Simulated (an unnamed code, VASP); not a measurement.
## One calculation of Cr, two programs

```
Cr
1.0
     4.02837    0.00000    0.00000
    -2.01419    3.48867    0.00000
     0.00000    0.00000    9.00000
Cr
1
Cartesian
  0.0000 0.0000 4.5000
```

Alike in both runs: task single point; functional PBE; k mesh 10 × 10 × 1; occupations fermi-dirac, width 0.08 eV; collinear spin.

```csv
,VASP,unnamed code
version,VASP 6.6.1,unnamed code
potentials or method,"VASP PAW PBE potentials, release 64 (Cr_pv), cutoff 520 eV","all-electron LAPW, scalar-relativistic"
```

VASP gave:

| Property | Result |
| --- | --- |
| net moment per atom (μB) | 5.23 |
| size of the moment on the site where the two differ most (μB) | 4.33 |

**Question.** Estimate the unnamed code's values.

**Answer.** net moment per atom (μB): 5.23; size of the moment on the site where the two differ most (μB): 5.03.

Site moments also hang on the region over which each program counts them. The unnamed code ran all-electron here, and VASP with PAW potentials. The unnamed code's warnings: vacuum density over bound.

Run times:

- unnamed code: 6.5 s of wall time on 2 threads of an Intel Xeon Platinum 8259CL (Skylake/Cascade Lake), started by `dft run input.yaml --threads 2 --pin off --max-ram 6144MiB --backend cpu --events-out ev --progress --plain --runs-dir out`.

Each run was timed once on a shared host, so it is rough. A time includes anything else that the run computed. The unnamed code was a development build. These times show the scale of the cost.
